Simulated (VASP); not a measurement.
# Al7WN8 (P1) in VASP: further runs

Al7WN8 is run at these levels: PBEsol; tasks: single point.

Program: VASP 6.6.1. These are calculated values, not measurements. Logs are shortened: lines on timing, memory, paths and dates and some standing lists are left out, and cuts for length are marked.

## Step 1: The cell of the first run

The typed cell holds 16 atoms: a = 6.220 Å, b = 6.220 Å, c = 4.980 Å, α = 90.00°, β = 90.00°, γ = 120.00°.

## Step 2: Single point, PBEsol

Contents of INCAR:

```
PREC     = Accurate       # precision mode
ENCUT    = 600            # plane-wave cutoff, eV
EDIFF    = 1E-6           # SCF threshold, eV
ISMEAR   = 0              # smearing method
SIGMA    = 0.05           # smearing width, eV
LREAL    = F              # projectors in reciprocal space
LASPH    = T              # aspherical terms in the spheres
NELM     = 120            # most SCF steps
ALGO     = Normal         # electronic algorithm
ISIF     = 2              # what is computed and relaxed
LWAVE    = F              # write WAVECAR
LCHARG   = T              # write CHGCAR
GGA      = PS             # functional
LELF     = T              # ELF
LVHAR    = T            
NBANDS   = 52             # bands
GGA_COMPAT= F
```

Contents of KPOINTS:

```
Automatic mesh
0
Gamma
  3 3 4
```

Contents of POSCAR:

```
Al7WN8
1.0
    6.2200009000      0.0000000000      0.0000000000
   -3.1100004000      5.3866788000      0.0000000000
    0.0000000000      0.0000000000      4.9800000000
W Al N
1 7 8
Direct
    0.3336873713      0.1665321416      0.9721972734
    0.3347825726      0.6676874447      0.0050171708
    0.8305204223      0.1606029630      0.0063050166
    0.8324782190      0.6686143147      0.0053127865
    0.1620635669      0.3349769800      0.4983013746
    0.1628854319      0.8265037210      0.4967384764
    0.6730319371      0.3354129767      0.4986317382
    0.6651486330      0.8312719323      0.5013592272
    0.3334870434      0.1667197231      0.4161616001
    0.3340257901      0.6661126334      0.3808575791
    0.8309910598      0.1624430570      0.3822611009
    0.8313708527      0.6663925814      0.3811666886
    0.1513327962      0.3450459861      0.8763555200
    0.1517800753      0.8045785911      0.8737305844
    0.6939060740      0.3456547497      0.8770808695
    0.6645402463      0.8304640461      0.8804847076
```

Potentials or basis: VASP PAW PBE potentials, release 64 (W_sv, Al, N).

The run is started by

```console
$ cat potpaw_PBE.64/W_sv/POTCAR potpaw_PBE.64/Al/POTCAR potpaw_PBE.64/N/POTCAR > POTCAR
$ mpirun -np 1 vasp_std > vasp.out
```

OUTCAR:

```text
PREC = Accurate
   ENCUT = 600
   EDIFF = 1E-6
   ISMEAR = 0
   LREAL = F
   LASPH = T
   NELM = 120
   ISIF = 2
   GGA = PS

 ion  position               nearest neighbor table
   1  0.334  0.167  0.972-  15 2.00  13 2.00  14 2.01   9 2.21   7 2.98   5 2.99   6 2.99   2 3.11
                             4 3.11   3 3.11   3 3.12   4 3.12   2 3.12   6 3.19   7 3.20   5 3.20
   2  0.335  0.668  0.005-  14 1.85  13 1.86  10 1.87  16 1.88   6 3.03   5 3.04   8 3.05   3 3.07
                             8 3.08   4 3.09   5 3.10   6 3.10   1 3.11   1 3.12   4 3.13   3 3.15
   3  0.831  0.161  0.006-  13 1.85  15 1.85  11 1.87  16 1.89   5 3.03   7 3.04   8 3.04   4 3.07
                             2 3.07   8 3.08   5 3.10   7 3.10   1 3.11   1 3.12   2 3.15   4 3.15
   4  0.832  0.669  0.005-  14 1.85  15 1.86  12 1.87  16 1.88   6 3.03   7 3.04   8 3.04   3 3.07
                             8 3.08   2 3.09   6 3.10   7 3.10   1 3.11   1 3.12   2 3.13   3 3.15
   5  0.162  0.335  0.498-   9 1.87  11 1.88  10 1.88  13 1.89   1 2.99   3 3.03   2 3.04   7 3.04
                             6 3.05   2 3.10   3 3.10   8 3.11   8 3.11   6 3.17   7 3.18   1 3.20
   6  0.163  0.827  0.497-   9 1.88  12 1.88  10 1.88  14 1.88   1 2.99   4 3.03   2 3.03   7 3.05
                             5 3.05   2 3.10   4 3.10   8 3.11   8 3.11   5 3.17   7 3.17   1 3.19
   7  0.673  0.335  0.499-   9 1.87  11 1.88  12 1.88  15 1.89   1 2.98   3 3.04   4 3.04   5 3.04
                             6 3.05   4 3.10   3 3.10   8 3.11   8 3.11   6 3.17   5 3.18   1 3.20
   8  0.665  0.831  0.501-  11 1.88  12 1.88  10 1.88  16 1.89   3 3.04   4 3.04   2 3.05   2 3.08
                             4 3.08   3 3.08   5 3.11   7 3.11   6 3.11   6 3.11   7 3.11   5 3.11
   9  0.333  0.167  0.416-   7 1.87   5 1.87   6 1.88   1 2.21
  10  0.334  0.666  0.381-   2 1.87   6 1.88   5 1.88   8 1.88
  11  0.831  0.162  0.382-   3 1.87   7 1.88   5 1.88   8 1.88
  12  0.831  0.666  0.381-   4 1.87   6 1.88   7 1.88   8 1.88
  13  0.151  0.345  0.876-   3 1.85   2 1.86   5 1.89   1 2.00
  14  0.152  0.805  0.874-   4 1.85   2 1.85   6 1.88   1 2.01
  15  0.694  0.346  0.877-   3 1.85   4 1.86   7 1.89   1 2.00
  16  0.665  0.830  0.880-   2 1.88   4 1.88   3 1.89   8 1.89

  LATTYP: Found a hexagonal cell.
 ALAT       =     6.2200009000
 C/A-ratio  =     0.8006429710

  Lattice vectors:

 A1 = (   6.2200009000,   0.0000000000,   0.0000000000)
 A2 = (  -3.1100004000,   5.3866788000,   0.0000000000)
 A3 = (   0.0000000000,   0.0000000000,   4.9800000000)

Analysis of symmetry for initial positions (statically):
=====================================================================
 Subroutine PRICEL returns:
 Original cell was already a primitive cell.

 Routine SETGRP: Setting up the symmetry group for a
 hexagonal supercell.

 Subroutine GETGRP returns: Found  1 space group operations
 (whereof  1 operations were pure point group operations)
 out of a pool of 24 trial point group operations.

The static configuration has the point symmetry C_1 .

Analysis of symmetry for dynamics (positions and initial velocities):
=====================================================================
 Subroutine PRICEL returns:
 Original cell was already a primitive cell.

 Routine SETGRP: Setting up the symmetry group for a
 hexagonal supercell.

 Subroutine GETGRP returns: Found  1 space group operations
 (whereof  1 operations were pure point group operations)
 out of a pool of 24 trial point group operations.

The dynamic configuration has the point symmetry C_1 .

 Subroutine INISYM returns: Found  1 space group operations
 (whereof  1 operations are pure point group operations),
 and found     1 'primitive' translations

----------------------------------------------------------------------------------------

                                     Primitive cell

  volume of cell :     166.8556

  direct lattice vectors                    reciprocal lattice vectors
     6.220000900  0.000000000  0.000000000     0.160771681  0.092821572  0.000000000
    -3.110000400  5.386678800  0.000000000     0.000000000  0.185643146  0.000000000
     0.000000000  0.000000000  4.980000000     0.000000000  0.000000000  0.200803213

  length of vectors
     6.220000900  6.220000883  4.980000000     0.185643146  0.185643146  0.200803213

  position of ions in fractional coordinates (direct lattice)
     0.333687371  0.166532142  0.972197273
     0.334782573  0.667687445  0.005017171
     0.830520422  0.160602963  0.006305017
     0.832478219  0.668614315  0.005312786
     0.162063567  0.334976980  0.498301375
     0.162885432  0.826503721  0.496738476
[... 8 lines left out ...]
     0.693906074  0.345654750  0.877080869
     0.664540246  0.830464046  0.880484708

  ion indices of the primitive-cell ions
   primitive index   ion index
                 1           1
                 2           2
                 3           3
                 4           4
                 5           5
                 6           6
[... 8 lines left out ...]
                15          15
                16          16

----------------------------------------------------------------------------------------

 KPOINTS: Automatic mesh

Automatic generation of k-mesh.
 Grid dimensions read from file:
 generate k-points for:    3    3    4

 Generating k-lattice:

  Cartesian coordinates                     Fractional coordinates (reciprocal lattice)
     0.053590560  0.030940524  0.000000000     0.333333333  0.000000000  0.000000000
     0.000000000  0.061881049  0.000000000     0.000000000  0.333333333  0.000000000
     0.000000000  0.000000000  0.050200803     0.000000000  0.000000000  0.250000000

  Length of vectors
     0.061881049  0.061881049  0.050200803

  Shift w.r.t. Gamma in fractional coordinates (k-lattice)
     0.000000000  0.000000000  0.000000000

 Subroutine IBZKPT returns following result:
 ===========================================

 Found     19 irreducible k-points:

 Following reciprocal coordinates:
            Coordinates               Weight
  0.000000  0.000000  0.000000      1.000000
  0.333333  0.000000  0.000000      2.000000
  0.000000  0.333333  0.000000      2.000000
 -0.333333  0.333333  0.000000      2.000000
  0.333333  0.333333  0.000000      2.000000
  0.000000  0.000000  0.250000      2.000000
[... 11 lines left out ...]
 -0.333333  0.333333  0.500000      2.000000
  0.333333  0.333333  0.500000      2.000000
   k-points           NKPTS =     19   k-points in BZ     NKDIM =     19   number of bands    NBANDS=     52
   number of dos      NEDOS =    301   number of ions     NIONS =     16
   total plane-waves  NPLWV = 100000
   dimension x,y,z NGX =    50 NGY =   50 NGZ =   40
   dimension x,y,z NGXF=   100 NGYF=  100 NGZF=   80
   ions per type =               1   7   8
   NGX,Y,Z   is equivalent  to a cutoff of  13.36, 13.36, 13.35 a.u.
   NGXF,Y,Z  is equivalent  to a cutoff of  26.73, 26.73, 26.71 a.u.
 SYSTEM =  unknown system
   PREC   = accura    normal or accurate (medium, high low for compatibility)
   ISTART =      0    job   : 0-new  1-cont  2-samecut
   ICHARG =      2    charge: 1-file 2-atom 10-const
   ISPIN  =      1    spin polarized calculation?
   LNONCOLLINEAR =      F non collinear calculations
   LSORBIT =      F    spin-orbit coupling
   LASPH  =      T    aspherical Exc in radial PAW
   ENCUT  =  600.0 eV  44.10 Ry    6.64 a.u.  12.42 12.42  9.95*2*pi/ulx,y,z
   NELM   =    120;   NELMIN=  2; NELMDL= -5     # of ELM steps
   EDIFF  = 0.1E-05   stopping-criterion for ELM
   LREAL  =      F    real-space projection
   EDIFFG = 0.1E-04   stopping-criterion for IOM
   NSW    =      0    number of steps for IOM
   IBRION =     -1    ionic relax: 0-MD 1-quasi-New 2-CG
   NFREE  =      0    steps in history (QN), initial steepest desc. (CG)
   ISIF   =      2    stress and relaxation
   ISYM   =      2    0-nonsym 1-usesym 2-fastsym
   POTIM  = 0.5000    time-step for ionic-motion
   TEBEG  =    0.0;   TEEND  =   0.0 temperature during run
   PSTRESS=    0.0 pullay stress
   NELECT =      75.0000    total number of electrons
   NUPDOWN=      -1.0000    fix difference up-down
   EMIN   =  10.00;   EMAX   =-10.00  energy-range for DOS
   EFERMI =   0.00;   METHOD = LEGACY
   ISMEAR =     0;   SIGMA  =   0.05  broadening in eV -4-tet -1-fermi 0-gaus
   EFERMI_NEDOS =   21; number of points for ismear=-14 and -15
   IALGO  =     38    algorithm
   IMIX   =      4    mixing-type and parameters
     AMIX     =   0.40;   BMIX     =  1.00
     AMIX_MAG =   1.60;   BMIX_MAG =  1.00
  volume/ion in A,a.u.               =      10.43        70.37
  Fermi-wavevector in a.u.,A,eV,Ry     =   1.254050  2.369811 21.397096  1.572642
  Thomas-Fermi vector in A             =   2.387874
   LORBIT       =      0    0 simple, 1 ext, 2 COOP (PROOUT), +10 PAW based schemes
   GGA     = PS    functional components
   LHFCALC =     F    Hartree Fock is set to
   AEXX    =    0.0000 exact exchange contribution
   IVDW    =     0    specifies the selected vdW correction
   LEPSILON=     F    determine dielectric tensor
   LRPA    =     F    only Hartree local field effects (RPA)
 non-spin polarized calculation
 Gauss-broadening in eV      SIGMA  =   0.05
  energy-cutoff  :      600.00
  volume of cell :      166.86
 maximum number of plane-waves:      5624
 NGX is ok and might be reduce to    50
   NGX = 25   NGY = 25   NGZ = 19

 number of electron      74.9999997 magnetization

 Free energy of the ion-electron system (eV)
  ---------------------------------------------------
  ext. energy  EPLUGINS =         0.00000000
  ---------------------------------------------------
  free energy    TOTEN  =      -128.24427457 eV

  energy without entropy =     -128.22835176  energy(sigma->0) =     -128.23631316

 E-fermi :   9.8098     XC(G=0): -11.4665

 val. band max:        9.8072529132   @ k =   0.3333   0.3333   0.5000
 cond. band min:       9.8119629365   @ k =  -0.3333  -0.3333   0.2500
 fundamental gap:      0.0047100233
 Fermi energy:         9.8097747546

 k-point     1 :       0.0000    0.0000    0.0000
  band No.  band energies     occupation
      1     -65.1987      2.00000
      2     -29.7097      2.00000
      3     -29.6843      2.00000
      4     -29.2875      2.00000
      5      -8.9110      2.00000
      6      -6.9703      2.00000
[... 41 lines left out ...]
     48      14.5359      0.00000
     49      14.5538      0.00000

 k-point     2 :       0.3333    0.0000    0.0000
  band No.  band energies     occupation
      1     -65.1987      2.00000
      2     -29.7099      2.00000
      3     -29.6844      2.00000
      4     -29.2875      2.00000
      5      -8.5520      2.00000
      6      -7.6366      2.00000
[... 41 lines left out ...]
     48      14.5879      0.00000
     49      14.9347      0.00000

 k-point     3 :       0.0000    0.3333    0.0000
  band No.  band energies     occupation
      1     -65.1987      2.00000
      2     -29.7098      2.00000
      3     -29.6845      2.00000
      4     -29.2875      2.00000
      5      -8.5529      2.00000
      6      -7.6429      2.00000
[... 821 lines left out ...]
     48      14.4341      0.00000
     49      14.6792      0.00000

 k-point    19 :       0.3333    0.3333    0.5000
  band No.  band energies     occupation
      1     -65.1987      2.00000
      2     -29.7097      2.00000
      3     -29.6844      2.00000
      4     -29.2897      2.00000
      5      -7.4571      2.00000
      6      -7.2387      2.00000
[... 41 lines left out ...]
     48      14.0799      0.00000
     49      14.9068      0.00000
 [bands above 49 left out]

------------------------ aborting loop because EDIFF is reached ----------------------------------------

  FORCE on cell =-STRESS in cart. coord.  units (eV):
  Direction    XX          YY          ZZ          XY          YZ          ZX
  --------------------------------------------------------------------------------------
  -------------------------------------------------------------------------------------
  Total        9.9339187      9.2883299      3.9248332      0.0988403      0.0296457     -0.0047598
  in kB       95.3872464     89.1881886     37.6869439      0.9490820      0.2846631     -0.0457046
  external PRESSURE =      74.0874596 kB  Pullay stress =       0.0000000 kB

 VOLUME and BASIS-vectors are now :
 -----------------------------------------------------------------------------
  energy-cutoff  :      600.00
  volume of cell :      166.86
      direct lattice vectors                 reciprocal lattice vectors
     6.220000900  0.000000000  0.000000000     0.160771681  0.092821572  0.000000000
    -3.110000400  5.386678800  0.000000000     0.000000000  0.185643146  0.000000000
     0.000000000  0.000000000  4.980000000     0.000000000  0.000000000  0.200803213

 POSITION                                       TOTAL-FORCE (eV/Angst)
 -----------------------------------------------------------------------------------
      1.55762      0.89706      4.84154        -0.033427     -0.072396     -1.355277
      0.00584      3.59662      0.02499        -0.053464     -0.175433      0.290910
      4.66636      0.86512      0.03140        -0.039953      0.151227      0.264070
      3.09862      3.60161      0.02646         0.035561     -0.215437      0.286998
     -0.03374      1.80441      2.48154         0.294237     -0.111776     -0.164275
     -1.55728      4.45211      2.47376         0.014719      0.303119     -0.185596
[... 8 lines left out ...]
      3.24111      1.86193      4.36786        -0.263115     -0.132480      0.220941
      1.55070      4.47344      4.38481         0.018262      0.076475      0.083546
 -----------------------------------------------------------------------------------
    total drift:                                0.000011     -0.000225      0.001603

  FREE ENERGIE OF THE ION-ELECTRON SYSTEM (eV)
  ---------------------------------------------------
  free  energy   TOTEN  =      -128.2442745668 eV

  energy  without entropy=     -128.2283517618  energy(sigma->0) =     -128.23631316
```

Run time: 4.7 min. Hardware: 1 thread of Intel Xeon 8259CL, shared host; peak memory 0.41 GiB.

What came out:

| Quantity | Value |
| --- | --- |
| Free energy | -128.2443 eV |
| Pressure | 7.4 GPa |
| Largest force | 1.358 eV/Å |
| Band gap on the k mesh | zero (an odd number of electrons rules out a gap without spin polarisation) |

Forces in eV/Å, atoms in the order of the input:
```
W   -0.033 -0.072 -1.355
Al  -0.053 -0.175  0.291
Al  -0.040  0.151  0.264
Al   0.036 -0.215  0.287
Al   0.294 -0.112 -0.164
Al   0.015  0.303 -0.186
Al  -0.292 -0.127 -0.152
Al  -0.009 -0.026 -0.015
N   -0.010 -0.027  0.026
N    0.006  0.030  0.084
N    0.011 -0.025  0.047
N    0.000  0.039  0.073
N    0.304 -0.141  0.238
N    0.016  0.453  0.258
N   -0.263 -0.132  0.221
N    0.018  0.076  0.084
```

Levels at points of the mesh, in eV from the Fermi level:
| k point | band 36 | band 37 | band 38 | band 39 | band 40 | band 41 |
| --- | --- | --- | --- | --- | --- | --- |
| (0.00, 0.00, 0.00) | -3.84 | -0.33 | -0.30 | -0.01 | 0.54 | 0.58 |
| (0.00, 0.00, 0.50) | -4.07 | -0.04 | -0.03 | 0.38 | 0.43 | 1.38 |

Caveat: the k points lie up to 0.39 Å⁻¹ apart, too coarse for converged energies and pressures of a metal; the PAW data sets were made with another functional, which shifts forces and pressure a little; spin-orbit coupling is left out, which moves the levels of the heavy elements; an odd number of electrons without spin polarisation forces a metal; a magnetic or distorted state may lie lower.

## Step 3: Single point, PBEsol, collinear spin, zero start

Contents of INCAR:

```
PREC = Accurate ; ENCUT = 600
EDIFF = 1E-6 ; ISMEAR = 0
SIGMA = 0.05 ; LREAL = F
LASPH = T ; NELM = 200
ALGO = Normal ; ISIF = 2
LWAVE = F ; LCHARG = F
ISPIN = 2 ; MAGMOM = 0 0 0 0 0 0 0 0 0 0 0 0 0 0 0 0
LORBIT = 11 ; NUPDOWN = 0.0
LMAXMIX = 4 ; GGA = PS
NBANDS = 56 ; GGA_COMPAT = F
```

KPOINTS is that of step 2.

POSCAR is that of step 2.

Potentials or basis: VASP PAW PBE potentials, release 64 (W_sv, Al, N).

The run is started by

```console
$ cat potpaw_PBE.64/W_sv/POTCAR potpaw_PBE.64/Al/POTCAR potpaw_PBE.64/N/POTCAR > POTCAR
$ mpirun -np 1 vasp_std > vasp.out
```

Wall time 10 min (1 thread of Intel Xeon 8259CL, shared host); peak memory 0.57 GiB.

It converged, with:

```
Free energy                                           : -128.2443 eV
Pressure                                              : 7.4 GPa
Largest force                                         : 1.358 eV/Å
Net moment                                            : 0.00 μB per cell
Valence electrons inside the program's atomic spheres : W 12.17; Al 0.84, 0.82 (each value once); N 3.77, 3.85, 3.84 (each value once)
```

Forces on the atoms (eV/Å):
```
W   -0.033 -0.072 -1.355
Al  -0.053 -0.175  0.291
Al  -0.040  0.151  0.264
Al   0.035 -0.215  0.287
Al   0.294 -0.112 -0.164
Al   0.015  0.303 -0.186
Al  -0.292 -0.127 -0.152
Al  -0.009 -0.026 -0.015
N   -0.010 -0.027  0.026
N    0.006  0.030  0.084
N    0.011 -0.025  0.047
N    0.000  0.039  0.073
N    0.304 -0.141  0.238
N    0.016  0.453  0.258
N   -0.263 -0.132  0.221
N    0.018  0.076  0.084
```

Stress tensor (GPa, compression positive):
```
9.54 0.09 0.00
0.09 8.92 0.03
0.00 0.03 3.77
```

Caveat: the k points lie up to 0.39 Å⁻¹ apart; the PAW data sets were made with another functional, which shifts forces and pressure a little; spin-orbit coupling is left out, which moves the levels of the heavy elements; the total moment is fixed, so each spin has its own Fermi level.
